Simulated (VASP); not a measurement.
# W3S in VASP: relaxation of the atoms with PBE

Aim: the relaxation of the atoms of W3S with PBE.

Program: VASP 6.6.1. These are calculated values, not measurements. Logs are shortened: lines on timing, memory, paths and dates and some standing lists are left out, and cuts for length are marked.

### Step 1. The cell of the first run

The cell holds a slab with vacuum, 4 atoms: a = 2.757 Å, b = 2.757 Å, c = 19.856 Å, α = 90.00°, β = 90.00°, γ = 109.47°.

### Step 2. Relaxation of the atoms, PBE

Contents of INCAR:

```
  ALGO = Fast
  DIPOL = 0.5 0.5 0.363
  EDIFF = 1E-6
  EDIFFG = -0.025
  ENCUT = 520
  GGA = PE
  IBRION = 2
  IDIPOL = 3
  ISIF = 2
  ISMEAR = 0
  LASPH = True
  LCHARG = False
  LDIPOL = True
  LREAL = False
  LWAVE = False
  NELM = 80
  NSW = 36
  PREC = Accurate
  SIGMA = 0.1
```

Contents of KPOINTS:

```
k-points
0
Gamma
  10 10 1
```

Contents of POSCAR:

```
W3S
1.0
    2.7571643582      0.0000000000      0.0000000000
   -0.9190547861      2.5994794860      0.0000000000
    0.0000000000      0.0000000000     19.8562161274
W S
3 1
Selective dynamics
Direct
    0.5000000000      0.5000000000      0.2014482505  F F F
    0.0000000000      0.0000000000      0.3111437109  F F F
    0.5000000000      0.5000000000      0.4208362799  F F F
    0.6666666667      1.0000000000      0.5195065993  F F T
```

Potentials or basis: VASP PAW PBE potentials, release 64 (W_sv, S).

Run with:

```bash
cat potpaw_PBE.64/W_sv/POTCAR potpaw_PBE.64/S/POTCAR > POTCAR
mpirun -np 1 vasp_std > vasp.out
```

OUTCAR:

```text
EDIFF = 1E-6
   EDIFFG = -0.025
   ENCUT = 520
   GGA = PE
   IBRION = 2
   ISIF = 2
   ISMEAR = 0
   LASPH = True
   LREAL = False
   NELM = 80
   NSW = 36
   PREC = Accurate

 ion  position               nearest neighbor table
   1  0.500  0.500  0.201-   2 2.70   2 2.70   2 3.13   2 3.13
   2  0.000  0.000  0.311-   3 2.70   3 2.70   1 2.70   1 2.70   3 3.13   3 3.13   1 3.13   1 3.13

   3  0.500  0.500  0.421-   4 2.35   4 2.52   2 2.70   2 2.70   4 2.98   2 3.13   2 3.13
   4  0.667  0.000  0.520-   3 2.35   3 2.52   3 2.98

  LATTYP: Found a base centered orthorhombic cell.
 ALAT       =     3.1836991688
 B/A-ratio  =     1.4142135624
 C/A-ratio  =     6.2368380537

  Lattice vectors:

 A1 = (   2.7571643582,   0.0000000000,   0.0000000000)
 A2 = (  -0.9190547861,   2.5994794860,   0.0000000000)
 A3 = (   0.0000000000,   0.0000000000,  19.8562161274)

Analysis of symmetry for initial positions (statically):
=====================================================================
 Subroutine PRICEL returns:
 Original cell was already a primitive cell.

 Routine SETGRP: Setting up the symmetry group for a
 base centered orthorhombic supercell.

 Subroutine GETGRP returns: Found  1 space group operations
 (whereof  1 operations were pure point group operations)
 out of a pool of  8 trial point group operations.

The static configuration has the point symmetry C_1 .

Analysis of symmetry for dynamics (positions and initial velocities):
=====================================================================
 Subroutine PRICEL returns:
 Original cell was already a primitive cell.

 Routine SETGRP: Setting up the symmetry group for a
 base centered orthorhombic supercell.

 Subroutine GETGRP returns: Found  1 space group operations
 (whereof  1 operations were pure point group operations)
 out of a pool of  8 trial point group operations.

The dynamic configuration has the point symmetry C_1 .

Analysis of constrained symmetry for selective dynamics:
=====================================================================
 Subroutine PRICEL returns:
 Original cell was already a primitive cell.

 Routine SETGRP: Setting up the symmetry group for a
 base centered orthorhombic supercell.

 Subroutine GETGRP returns: Found  1 space group operations
 (whereof  1 operations were pure point group operations)
 out of a pool of  8 trial point group operations.

The constrained configuration has the point symmetry C_1 .

 Subroutine INISYM returns: Found  1 space group operations
 (whereof  1 operations are pure point group operations),
 and found     1 'primitive' translations

----------------------------------------------------------------------------------------

                                     Primitive cell

  volume of cell :     142.3133

  direct lattice vectors                    reciprocal lattice vectors
     2.757164358  0.000000000  0.000000000     0.362691472  0.128230800  0.000000000
    -0.919054786  2.599479486  0.000000000     0.000000000  0.384692399  0.000000000
     0.000000000  0.000000000 19.856216127     0.000000000  0.000000000  0.050362063

  length of vectors
     2.757164358  2.757164358 19.856216127     0.384692399  0.384692399  0.050362063

  position of ions in fractional coordinates (direct lattice)
     0.500000000  0.500000000  0.201448251
     0.000000000  0.000000000  0.311143711
     0.500000000  0.500000000  0.420836280
     0.666666667  0.000000000  0.519506599

  ion indices of the primitive-cell ions
   primitive index   ion index
                 1           1
                 2           2
                 3           3
                 4           4

----------------------------------------------------------------------------------------

 KPOINTS: k-points

[... 22 lines left out ...]
 Following reciprocal coordinates:
            Coordinates               Weight
  0.000000  0.000000  0.000000      1.000000
  0.100000  0.000000  0.000000      2.000000
  0.000000  0.100000  0.000000      2.000000
  0.200000  0.000000  0.000000      2.000000
  0.000000  0.200000  0.000000      2.000000
  0.300000  0.000000  0.000000      2.000000
[... 16 lines left out ...]
 -0.300000  0.100000  0.000000      2.000000
  0.100000 -0.300000  0.000000      2.000000
 [... further k-points ...]
   k-points           NKPTS =     52   k-points in BZ     NKDIM =     52   number of bands    NBANDS=     28
   number of dos      NEDOS =    301   number of ions     NIONS =      4
   total plane-waves  NPLWV =  86400
   dimension x,y,z NGX =    24 NGY =   24 NGZ =  150
   dimension x,y,z NGXF=    48 NGYF=   48 NGZF=  300
   ions per type =               3   1
   NGX,Y,Z   is equivalent  to a cutoff of  14.47, 14.47, 12.56 a.u.
   NGXF,Y,Z  is equivalent  to a cutoff of  28.94, 28.94, 25.12 a.u.
 SYSTEM =  unknown system
   PREC   = accura    normal or accurate (medium, high low for compatibility)
   ISTART =      0    job   : 0-new  1-cont  2-samecut
   ICHARG =      2    charge: 1-file 2-atom 10-const
   ISPIN  =      1    spin polarized calculation?
   LNONCOLLINEAR =      F non collinear calculations
   LSORBIT =      F    spin-orbit coupling
   LASPH  =      T    aspherical Exc in radial PAW
   ENCUT  =  520.0 eV  38.22 Ry    6.18 a.u.   5.13  5.13 36.92*2*pi/ulx,y,z
   NELM   =     80;   NELMIN=  2; NELMDL= -5     # of ELM steps
   EDIFF  = 0.1E-05   stopping-criterion for ELM
   LREAL  =      F    real-space projection
   EDIFFG = -.3E-01   stopping-criterion for IOM
   NSW    =     36    number of steps for IOM
   IBRION =      2    ionic relax: 0-MD 1-quasi-New 2-CG
   NFREE  =      1    steps in history (QN), initial steepest desc. (CG)
   ISIF   =      2    stress and relaxation
   ISYM   =      2    0-nonsym 1-usesym 2-fastsym
   POTIM  = 0.5000    time-step for ionic-motion
   TEBEG  =    0.0;   TEEND  =   0.0 temperature during run
   PSTRESS=    0.0 pullay stress
   NELECT =      48.0000    total number of electrons
   NUPDOWN=      -1.0000    fix difference up-down
   EMIN   =  10.00;   EMAX   =-10.00  energy-range for DOS
   EFERMI =   0.00;   METHOD = LEGACY
   ISMEAR =     0;   SIGMA  =   0.10  broadening in eV -4-tet -1-fermi 0-gaus
   EFERMI_NEDOS =   21; number of points for ismear=-14 and -15
   IALGO  =     68    algorithm
   IMIX   =      4    mixing-type and parameters
     AMIX     =   0.40;   BMIX     =  1.00
     AMIX_MAG =   1.60;   BMIX_MAG =  1.00
  volume/ion in A,a.u.               =      35.58       240.09
  Fermi-wavevector in a.u.,A,eV,Ry     =   1.139568  2.153470 17.668718  1.298614
  Thomas-Fermi vector in A             =   2.276271
   LORBIT       =      0    0 simple, 1 ext, 2 COOP (PROOUT), +10 PAW based schemes
   GGA     = PE    functional components
   LHFCALC =     F    Hartree Fock is set to
   AEXX    =    0.0000 exact exchange contribution
   IVDW    =     0    specifies the selected vdW correction
   LEPSILON=     F    determine dielectric tensor
   LRPA    =     F    only Hartree local field effects (RPA)
 conjugate gradient relaxation of ions
 non-spin polarized calculation
 RMM-DIIS sequential band-by-band and
 Gauss-broadening in eV      SIGMA  =   0.10
  energy-cutoff  :      520.00
  volume of cell :      142.31
 maximum number of plane-waves:      3862
 NGX is ok and might be reduce to    24
   NGX = 11   NGY = 11   NGZ = 73

--------------------------------------- Ionic step        1  -------------------------------------------

 number of electron      47.9999999 magnetization

 Free energy of the ion-electron system (eV)
  ---------------------------------------------------
  ext. energy  EPLUGINS =         0.00000000
  ---------------------------------------------------
  free energy    TOTEN  =       -40.99394968 eV

  energy without entropy =      -40.97539591  energy(sigma->0) =      -40.98467279

------------------------ aborting loop because EDIFF is reached ----------------------------------------

 vacuum level on the upper side and lower side of the slab       (xc-potential included)        -0.254        -0.045

  FORCE on cell =-STRESS in cart. coord.  units (eV):
  Direction    XX          YY          ZZ          XY          YZ          ZX
  --------------------------------------------------------------------------------------
  -------------------------------------------------------------------------------------
  Total        1.2084770      3.6248424     -0.2663316     -1.6331112      2.0327700      0.1474499
  in kB       13.6051529     40.8088326     -2.9983875    -18.3857262     22.8851247      1.6600056
  external PRESSURE =      17.1385327 kB  Pullay stress =       0.0000000 kB
[... 57 lines left out ...]
  FREE ENERGIE OF THE ION-ELECTRON SYSTEM (eV)
  ---------------------------------------------------
  free  energy   TOTEN  =       -41.0251635278 eV

  energy  without entropy=      -41.0066459643  energy(sigma->0) =      -41.01590475

 dipolmoment           0.000000      0.000000      0.019537 electrons x Angstroem

--------------------------------------- Ionic step        3  -------------------------------------------

 number of electron      47.9999999 magnetization

------------------------ aborting loop because EDIFF is reached ----------------------------------------
[... 33 lines left out ...]
--------------------------------------- Ionic step        4  -------------------------------------------

 number of electron      47.9999999 magnetization

 dipolmoment           0.000000      0.000000     -0.010248 electrons x Angstroem

 Free energy of the ion-electron system (eV)
  ---------------------------------------------------
  ext. energy  EPLUGINS =         0.00000000
  ---------------------------------------------------
  free energy    TOTEN  =       -41.04392672 eV

  energy without entropy =      -41.02599192  energy(sigma->0) =      -41.03495932

 E-fermi :   2.0902     XC(G=0):  -6.5322

 val. band max:        2.0862610976   @ k =   0.0000   0.3000   0.0000
 cond. band min:       2.0988141417   @ k =  -0.4000   0.3000   0.0000
 fundamental gap:      0.0125530441
 Fermi energy:         2.0902422418

 k-point     1 :       0.0000    0.0000    0.0000
  band No.  band energies     occupation
      1     -72.1758      2.00000
      2     -72.0415      2.00000
      3     -71.8967      2.00000
      4     -36.8723      2.00000
      5     -36.4024      2.00000
      6     -36.1896      2.00000
[... 733 lines left out ...]
     27       3.3064      0.00000
     28       3.8274      0.00000

 [... further k-points ...]

------------------------ aborting loop because EDIFF is reached ----------------------------------------

 vacuum level on the upper side and lower side of the slab       (xc-potential included)        -0.133         0.119

  FORCE on cell =-STRESS in cart. coord.  units (eV):
  Direction    XX          YY          ZZ          XY          YZ          ZX
  --------------------------------------------------------------------------------------
  -------------------------------------------------------------------------------------
  Total        2.9105043      4.9517903      1.8011485     -2.0670018      2.8026124      0.6406967
  in kB       32.7667437     55.7477423     20.2775074    -23.2705102     31.5520861      7.2130261
  external PRESSURE =      36.2639978 kB  Pullay stress =       0.0000000 kB
[... 19 lines left out ...]
  FREE ENERGIE OF THE ION-ELECTRON SYSTEM (eV)
  ---------------------------------------------------
  free  energy   TOTEN  =       -41.0439267213 eV

  energy  without entropy=      -41.0259919181  energy(sigma->0) =      -41.03495932

 reached required accuracy - stopping structural energy minimisation

 vacuum level on the upper side and lower side of the slab         6.732         6.990
```

Wall time 25 min (1 thread of Oxide Virtual Turin-like, shared host); peak memory 0.37 GiB.

Results:

```yaml
Free_energy: -41.0439 eV
Energy_gained_by_relaxing: 12.5 meV/atom
Ionic_steps: 4
Band_gap_on_the_k_mesh: zero (bands 24 and 25 overlap by 1.35 eV)
```

The path:
| step | energy change (eV) | largest force on free atoms (eV/Å) | pressure (GPa) |
| --- | --- | --- | --- |
| 1 | 0.0000 | 0.8868 | 1.71 |
| 2 | -0.0312 | 0.5656 | 2.44 |
| 3 | -0.0499 | 0.0255 | 3.68 |
| 4 | -0.0500 | 0.0053 | 3.63 |

Final structure:
```
W S
1.0
     2.75716    0.00000    0.00000
    -0.91905    2.59948    0.00000
     0.00000    0.00000   19.85622
W S
3 1
Cartesian
  0.9191 1.2997 4.0000
  0.0000 0.0000 6.1781
  0.9191 1.2997 8.3562
  1.8381 0.0000 10.2104
```

Caveat: spin-orbit coupling is left out, which moves the levels of the heavy elements.
